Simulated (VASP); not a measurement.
# WSe2 (P6_3/mmc) in VASP: single point with PBE+U

Aim: the single point of WSe2 with PBE+U.

All numbers are computed with VASP 6.6.1; they aren't measurements. Logs are shortened: lines on timing, memory, paths and dates and some standing lists are left out, and cuts for length are marked.

**1. The cell of the first run**

Symmetry: P6_3/mmc, No. 194, hexagonal system. Conventional cell: a = 3.282 Å, b = 3.282 Å, c = 12.960 Å, α = 90.00°, β = 90.00°, γ = 120.00°. W (site symmetry -6m2) has 6 Se at 2.53 Å and 6 W at 3.28 Å within 3.3 Å. Se (site symmetry 3m) has 3 W at 2.53 Å and 7 Se at 3.28 to 3.34 Å within 3.4 Å.

**2. Single point, PBE+U, collinear spin**

File INCAR:

```
SYSTEM = WSe2
PREC = Accurate ; ENCUT = 500
EDIFF = 1E-6 ; ISMEAR = 0
SIGMA = 0.03 ; LREAL = .False.
LASPH = .True. ; NELM = 200
ALGO = Normal ; ISIF = 2
LWAVE = .False. ; LCHARG = .True.
ISPIN = 2 ; MAGMOM = 0.1 0.1 0 0 0 0
LORBIT = 11 ; LMAXMIX = 4
LDAU = .True. ; LDAUTYPE = 2
LDAUL = 2 -1 ; LDAUU = 6.2 0
LDAUJ = 0 0 ; LDAUPRINT = 1
GGA = PE ; LELF = .True.
LVHAR = .True. ; NBANDS = 39
GGA_COMPAT = .False.
```

File KPOINTS:

```
regular mesh
0
Gamma
  8 8 2
  0 0 0
```

File POSCAR:

```
WSe2
1.0
    3.2820020000      0.0000000000      0.0000000000
   -1.6410010000      2.8422971100      0.0000000000
    0.0000000000      0.0000000000     12.9600000000
W Se
2 4
Direct
    0.3333333300      0.6666666700      0.2500000000
    0.6666666700      0.3333333300      0.7500000000
    0.3333333300      0.6666666700      0.6211000000
    0.6666666700      0.3333333300      0.1211000000
    0.3333333300      0.6666666700      0.8789000000
    0.6666666700      0.3333333300      0.3789000000
```

Potentials or basis: VASP PAW PBE potentials, release 64 (W_sv, Se).

Run with:

```sh
$ cat potpaw_PBE.64/W_sv/POTCAR potpaw_PBE.64/Se/POTCAR > POTCAR
$ mpirun -np 1 vasp_std > vasp.out
```

OUTCAR:

```text
SYSTEM = WSe2
   PREC = Accurate
   ENCUT = 500
   EDIFF = 1E-6
   ISMEAR = 0
   LREAL = .False.
   LASPH = .True.
   NELM = 200
   ISIF = 2
   ISPIN = 2
   LORBIT = 11
   GGA = PE

 ion  position               nearest neighbor table
   1  0.333  0.667  0.250-   4 2.53   6 2.53   4 2.53   6 2.53   4 2.53   6 2.53
   2  0.667  0.333  0.750-   3 2.53   5 2.53   3 2.53   5 2.53   3 2.53   5 2.53
   3  0.333  0.667  0.621-   2 2.53   2 2.53   2 2.53
   4  0.667  0.333  0.121-   1 2.53   1 2.53   1 2.53
   5  0.333  0.667  0.879-   2 2.53   2 2.53   2 2.53
   6  0.667  0.333  0.379-   1 2.53   1 2.53   1 2.53

  LATTYP: Found a hexagonal cell.
 ALAT       =     3.2820020000
 C/A-ratio  =     3.9488092938

  Lattice vectors:

 A1 = (   3.2820020000,   0.0000000000,   0.0000000000)
 A2 = (  -1.6410010000,   2.8422971100,   0.0000000000)
 A3 = (   0.0000000000,   0.0000000000,  12.9600000000)

Analysis of symmetry for initial positions (statically):
=====================================================================
 Subroutine PRICEL returns:
 Original cell was already a primitive cell.

 Routine SETGRP: Setting up the symmetry group for a
 hexagonal supercell.

 Subroutine GETGRP returns: Found 24 space group operations
 (whereof 12 operations were pure point group operations)
 out of a pool of 24 trial point group operations.

The static configuration has the point symmetry D_3d.
 The point group associated with its full space group is D_6h.

Analysis of symmetry for dynamics (positions and initial velocities):
=====================================================================
 Subroutine PRICEL returns:
 Original cell was already a primitive cell.

 Routine SETGRP: Setting up the symmetry group for a
 hexagonal supercell.

 Subroutine GETGRP returns: Found 24 space group operations
 (whereof 12 operations were pure point group operations)
 out of a pool of 24 trial point group operations.

The dynamic configuration has the point symmetry D_3d.
 The point group associated with its full space group is D_6h.

Analysis of structural, dynamic, and magnetic symmetry:
=====================================================================
 Subroutine PRICEL returns:
 Original cell was already a primitive cell.

 Routine SETGRP: Setting up the symmetry group for a
 hexagonal supercell.

 Subroutine GETGRP returns: Found 24 space group operations
 (whereof 12 operations were pure point group operations)
 out of a pool of 24 trial point group operations.

The overall configuration has the point symmetry D_3d.
 The point group associated with its full space group is D_6h.

 Subroutine INISYM returns: Found 24 space group operations
 (whereof 12 operations are pure point group operations),
 and found     1 'primitive' translations

----------------------------------------------------------------------------------------

                                     Primitive cell

  volume of cell :     120.8964

  direct lattice vectors                    reciprocal lattice vectors
     3.282002000  0.000000000  0.000000000     0.304692075  0.175914051  0.000000000
    -1.641001000  2.842297110  0.000000000     0.000000000  0.351828103  0.000000000
     0.000000000  0.000000000 12.960000000     0.000000000  0.000000000  0.077160494
[... 157 lines left out ...]
  o =  0.3160  v =  0.0000  0.0000  0.0000  0.0000  0.0000  0.0000 -1.0000 -0.0000 -0.0000  0.0000      0.0000  0.0000  0.0000  0.0000  0.0000  0.0000  0.0000  0.0000  0.0000  0.0000
  o =  0.3202  v =  1.0000  0.0000  0.0000  0.0000  0.0000  0.0000  0.0000  0.0000  0.0000  0.0000      0.0000  0.0000  0.0000  0.0000  0.0000  0.0000  0.0000  0.0000  0.0000  0.0000
  o =  0.3202  v =  0.0000 -0.0000 -0.0000  0.0000  1.0000  0.0000  0.0000  0.0000  0.0000  0.0000      0.0000  0.0000  0.0000  0.0000  0.0000  0.0000  0.0000  0.0000  0.0000  0.0000
  o =  0.3202  v =  0.0000  0.0000  0.0000  0.0000  0.0000  1.0000  0.0000  0.0000  0.0000  0.0000      0.0000  0.0000  0.0000  0.0000  0.0000  0.0000  0.0000  0.0000  0.0000  0.0000
  o =  0.3202  v =  0.0000  0.0000  0.0000  0.0000  0.0000  0.0000  0.0000 -0.0000 -0.0000  1.0000      0.0000  0.0000  0.0000  0.0000  0.0000  0.0000  0.0000  0.0000  0.0000  0.0000
  o =  0.3542  v =  0.0000  0.0000  1.0000 -0.0000  0.0000  0.0000  0.0000  0.0000  0.0000  0.0000      0.0000  0.0000  0.0000  0.0000  0.0000  0.0000  0.0000  0.0000  0.0000  0.0000
  o =  0.3542  v =  0.0000  0.0000  0.0000  0.0000  0.0000  0.0000  0.0000 -1.0000 -0.0000 -0.0000      0.0000  0.0000  0.0000  0.0000  0.0000  0.0000  0.0000  0.0000  0.0000  0.0000

atom =   2  type =  1  l = 2

 onsite density matrix

spin component  1

  0.3202  0.0000 -0.0000  0.0000  0.0000
  0.0000  0.3160 -0.0000  0.0000 -0.0000
 -0.0000 -0.0000  0.3542 -0.0000  0.0000
  0.0000  0.0000 -0.0000  0.3160  0.0000
  0.0000 -0.0000  0.0000  0.0000  0.3202

spin component  2

  0.3202 -0.0000 -0.0000 -0.0000  0.0000
 -0.0000  0.3160  0.0000  0.0000  0.0000
 -0.0000  0.0000  0.3542  0.0000  0.0000
 -0.0000  0.0000  0.0000  0.3160 -0.0000
  0.0000  0.0000  0.0000 -0.0000  0.3202

 occupancies and eigenvectors

  o =  0.3160  v =  0.0000  0.0000  0.0000 -1.0000  0.0000  0.0000  0.0000  0.0000  0.0000  0.0000      0.0000  0.0000  0.0000  0.0000  0.0000  0.0000  0.0000  0.0000  0.0000  0.0000
  o =  0.3160  v =  0.0000 -1.0000 -0.0000 -0.0000  0.0000  0.0000  0.0000  0.0000  0.0000  0.0000      0.0000  0.0000  0.0000  0.0000  0.0000  0.0000  0.0000  0.0000  0.0000  0.0000
  o =  0.3160  v =  0.0000  0.0000  0.0000  0.0000  0.0000  0.0000  0.0000  0.0000 -1.0000  0.0000      0.0000  0.0000  0.0000  0.0000  0.0000  0.0000  0.0000  0.0000  0.0000  0.0000
  o =  0.3160  v =  0.0000  0.0000  0.0000  0.0000  0.0000  0.0000  1.0000  0.0000  0.0000 -0.0000      0.0000  0.0000  0.0000  0.0000  0.0000  0.0000  0.0000  0.0000  0.0000  0.0000
  o =  0.3202  v =  0.0000  0.0000 -0.0000  0.0000  1.0000  0.0000  0.0000  0.0000  0.0000  0.0000      0.0000  0.0000  0.0000  0.0000  0.0000  0.0000  0.0000  0.0000  0.0000  0.0000
  o =  0.3202  v =  1.0000  0.0000  0.0000  0.0000  0.0000  0.0000  0.0000  0.0000  0.0000  0.0000      0.0000  0.0000  0.0000  0.0000  0.0000  0.0000  0.0000  0.0000  0.0000  0.0000
  o =  0.3202  v =  0.0000  0.0000  0.0000  0.0000  0.0000  0.0000  0.0000 -0.0000 -0.0000  1.0000      0.0000  0.0000  0.0000  0.0000  0.0000  0.0000  0.0000  0.0000  0.0000  0.0000
  o =  0.3202  v =  0.0000  0.0000  0.0000  0.0000  0.0000  1.0000  0.0000  0.0000  0.0000  0.0000      0.0000  0.0000  0.0000  0.0000  0.0000  0.0000  0.0000  0.0000  0.0000  0.0000
  o =  0.3542  v =  0.0000  0.0000 -1.0000  0.0000 -0.0000  0.0000  0.0000  0.0000  0.0000  0.0000      0.0000  0.0000  0.0000  0.0000  0.0000  0.0000  0.0000  0.0000  0.0000  0.0000
  o =  0.3542  v =  0.0000  0.0000  0.0000  0.0000  0.0000  0.0000 -0.0000  1.0000  0.0000  0.0000      0.0000  0.0000  0.0000  0.0000  0.0000  0.0000  0.0000  0.0000  0.0000  0.0000

 number of electron      51.9999992 magnetization      -0.0000573

 Free energy of the ion-electron system (eV)
  ---------------------------------------------------
  ext. energy  EPLUGINS =         0.00000000
  ---------------------------------------------------
  free energy    TOTEN  =       -29.30027045 eV

  energy without entropy =      -29.30027045  energy(sigma->0) =      -29.30027045

 E-fermi :   6.7728     XC(G=0): -10.7912

 val. band max:        6.5475375660   @ k =   0.0000   0.0000   0.0000
 cond. band min:       7.6742139074   @ k =   0.2500   0.1250   0.0000
 fundamental gap:      1.1266763414
 Fermi energy:         6.7728460274

 spin component 1

 k-point     1 :       0.0000    0.0000    0.0000
  band No.  band energies     occupation
      1     -68.7913      1.00000
      2     -68.7913      1.00000
      3     -32.9587      1.00000
      4     -32.9586      1.00000
      5     -32.8701      1.00000
      6     -32.8701      1.00000
[... 809 lines left out ...]
     37      13.2073      0.00000
     38      13.2073      0.00000
 Fermi energy:         6.7728460274

 spin component 2

 k-point     1 :       0.0000    0.0000    0.0000
  band No.  band energies     occupation
      1     -68.7913      1.00000
      2     -68.7912      1.00000
      3     -32.9587      1.00000
      4     -32.9586      1.00000
      5     -32.8701      1.00000
      6     -32.8701      1.00000
[... 809 lines left out ...]
     37      13.2073      0.00000
     38      13.2073      0.00000
 [bands above 38 left out]

------------------------ aborting loop because EDIFF is reached ----------------------------------------

  FORCE on cell =-STRESS in cart. coord.  units (eV):
  Direction    XX          YY          ZZ          XY          YZ          ZX
  --------------------------------------------------------------------------------------
  -------------------------------------------------------------------------------------
  Total        6.6065480      6.6065480      8.1117175      0.0000000      0.0000000      0.0000000
  in kB       87.5531667     87.5531668    107.5004008      0.0000000      0.0000000      0.0000000
  external PRESSURE =      94.2022448 kB  Pullay stress =       0.0000000 kB

 VOLUME and BASIS-vectors are now :
 -----------------------------------------------------------------------------
  energy-cutoff  :      500.00
  volume of cell :      120.90
      direct lattice vectors                 reciprocal lattice vectors
     3.282002000  0.000000000  0.000000000     0.304692075  0.175914051  0.000000000
    -1.641001000  2.842297110  0.000000000     0.000000000  0.351828103  0.000000000
     0.000000000  0.000000000 12.960000000     0.000000000  0.000000000  0.077160494

 POSITION                                       TOTAL-FORCE (eV/Angst)
 -----------------------------------------------------------------------------------
     -0.00000      1.89486      3.24000         0.000000      0.000000     -0.000000
      1.64100      0.94743      9.72000        -0.000000     -0.000000     -0.000000
     -0.00000      1.89486      8.04946         0.000000      0.000000     -0.874868
      1.64100      0.94743      1.56946        -0.000000      0.000000     -0.874868
     -0.00000      1.89486     11.39054        -0.000000     -0.000000      0.874868
      1.64100      0.94743      4.91054         0.000000     -0.000000      0.874868
 -----------------------------------------------------------------------------------
    total drift:                               -0.000009      0.000005     -0.000000

  FREE ENERGIE OF THE ION-ELECTRON SYSTEM (eV)
  ---------------------------------------------------
  free  energy   TOTEN  =       -29.3002704461 eV

  energy  without entropy=      -29.3002704461  energy(sigma->0) =      -29.30027045

 total charge

# of ion       s       p       d       tot
------------------------------------------
    1        2.333   6.305   3.204  11.843
    2        2.333   6.305   3.204  11.843
    3        1.476   2.385   0.074   3.935
    4        1.476   2.385   0.074   3.935
    5        1.476   2.385   0.074   3.935
    6        1.476   2.385   0.074   3.935
--------------------------------------------------
tot         10.570  22.149   6.705  39.425

 magnetization (x)

# of ion       s       p       d       tot
------------------------------------------
    1        0.000   0.000   0.000   0.000
    2        0.000   0.000   0.000   0.000
    3        0.000  -0.000   0.000   0.000
    4        0.000  -0.000   0.000   0.000
    5        0.000  -0.000   0.000   0.000
    6        0.000  -0.000   0.000   0.000
--------------------------------------------------
tot          0.000   0.000   0.000   0.000
```

It took 4.3 min on 1 thread of Oxide Virtual Turin-like, shared host; peak memory 0.3 GiB.

Results:

```yaml
Free_energy: -29.3003 eV
Pressure: 9.4 GPa
Largest_force: 0.875 eV/Å
Band_gap_on_the_k_mesh: 1.13 eV (least direct gap 1.85 eV)
Net_moment: 0.00 μB per cell
Valence_electrons_inside_the_program's_atomic_spheres: W 11.84; Se 3.94
```

Forces on the atoms (eV/Å):
```
W    0.000  0.000  0.000
W    0.000  0.000  0.000
Se   0.000  0.000 -0.875
Se   0.000  0.000 -0.875
Se   0.000  0.000  0.875
Se   0.000  0.000  0.875
```

Eigenvalues of the final occupation matrices:
```csv
site,spin,trace,eigenvalues
site 1 d,1,1.63,0.32 0.32 0.32 0.32 0.35
site 1 d,2,1.63,0.32 0.32 0.32 0.32 0.35
site 2 d,1,1.63,0.32 0.32 0.32 0.32 0.35
site 2 d,2,1.63,0.32 0.32 0.32 0.32 0.35
```

Caveat: the cell stands under pressure; spin-orbit coupling is left out, which moves the levels of the heavy elements; this functional lacks dispersion, which binds layers or chains, so the pressure and a relaxed spacing across them are unreliable.
